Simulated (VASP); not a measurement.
A run of VASP 6.6.1:

The input INCAR:

```
  ALGO = Normal
  EDIFF = 1E-6
  ENCUT = 520
  GGA_COMPAT = False
  ISIF = 2
  ISMEAR = -1
  LASPH = True
  LCHARG = False
  LREAL = Auto
  LWAVE = False
  NBANDS = 94
  NELECT = 144.0
  NELM = 120
  PREC = Accurate
  SIGMA = 0.01
```

File KPOINTS:

```
Automatic mesh
0
Gamma
  1 1 1
  0.25 0.25 0.25
```

Contents of POSCAR:

```
B17N18
1.0
    7.4650312800      0.0000000000      0.0000000000
   -3.7325156400      6.4649067300      0.0000000000
    0.0000000000      0.0000000000      6.4954828800
B N
17 18
Direct
    0.1168900000      0.2214094500      0.2767543600
    0.5751481100      0.4638874600      0.6859207900
    0.1163022300      0.5568993500      0.2605004200
    0.2283993900      0.4566075300      0.7116820000
    0.1183398100      0.8945182500      0.2663607000
    0.2310622300      0.8030049400      0.7680714900
    0.4521461600      0.2266128200      0.3590925600
    0.5725630400      0.1368532100      0.7027839200
    0.4499836900      0.5559088700      0.2521690700
    0.4504597700      0.8924222200      0.2585481800
    0.5702727200      0.7984968100      0.7327028100
    0.7803013100      0.2213525200      0.2605359800
    0.9088599000      0.1371262600      0.7378974600
    0.7804375000      0.5568128300      0.2609247700
    0.9039301500      0.4661911700      0.7574755500
    0.7829745000      0.8905945700      0.2474414600
    0.9119959000      0.8023895000      0.7793768900
    0.1159332500      0.2451083000      0.6838746500
    0.2258454900      0.1118682300      0.2907389000
    0.1266072900      0.5764774400      0.7533275800
    0.2266553100      0.4460068200      0.2556314100
    0.1238653800      0.9037867800      0.8172766700
    0.2269084900      0.7791402600      0.2658951600
    0.4968982200      0.2580735800      0.6000047600
    0.5604350100      0.1113178400      0.2760321200
    0.4592188400      0.5741760500      0.7021603500
    0.5601871200      0.4476027900      0.2653390300
    0.4584157200      0.9116217600      0.7306226600
    0.5600024100      0.7798356900      0.2383540800
    0.7887944700      0.2430567700      0.7636014200
    0.8933360400      0.1124848100      0.2496557100
    0.7893806500      0.5747716200      0.7546715400
    0.8929639200      0.4458962100      0.2649185400
    0.7919525700      0.9090081400      0.7541034300
    0.8934921600      0.7798458500      0.2567006900
```

Potentials or basis: VASP PAW LDA potentials, release 64 (B, N).

Run with:

```sh
$ cat potpaw_LDA.64/B/POTCAR potpaw_LDA.64/N/POTCAR > POTCAR
$ mpirun -np 1 vasp_std > vasp.out
```

Hardware: 1 thread of Intel Xeon 8481C, with other jobs on the host.

Problem. How long does it take, and how much memory?

Solution. Wall time 4.7 min on 1 thread of Intel Xeon 8481C (shared host), peak memory 0.35 GiB. Counts: scf iterations 15, k points 6.
